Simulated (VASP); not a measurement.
Input of a VASP 6.6.1 run:

File INCAR:

```
ALGO = Normal ; EDIFF = 1E-6
ENCUT = 500 ; GGA = PE
GGA_COMPAT = F ; ISIF = 2
ISMEAR = 0 ; LASPH = T
LCHARG = F ; LREAL = F
LWAVE = F ; NBANDS = 16
NELM = 120 ; PREC = Accurate
SIGMA = 0.1
```

Contents of KPOINTS:

```
k-points
0
Gamma
  6 4 6
```

The input POSCAR:

```
BP
1.0
    3.2160327198      0.0000000000      0.0000000000
    0.0000000000      4.5481570196      0.0000000000
    0.0000000000      0.0000000000      3.2160327198
B P
2 2
Direct
    0.0000000000      0.0000000000      0.0000000000
    0.5000000000      0.5000000000      0.5000121000
    0.5000000000      0.2500000000      0.0000000000
    0.0000000000      0.7500000000      0.5000121000
```

Potentials or basis: VASP PAW PBE potentials, release 64 (B, P).

The run is started by

```bash
$ cat potpaw_PBE.64/B/POTCAR potpaw_PBE.64/P/POTCAR > POTCAR
$ mpirun -np 1 vasp_std > vasp.out
```

(1) What does it give for the pressure?

(2) Estimate the band gap on the k mesh.

Answers

(1) -0.1 GPa.

(2) 1.28 eV.

Timing: the PBE single point behind this (4 atoms in its input) took 17 s (wall time) on one MPI rank of Intel Xeon (Emerald Rapids). The host was shared, so the time is rough.
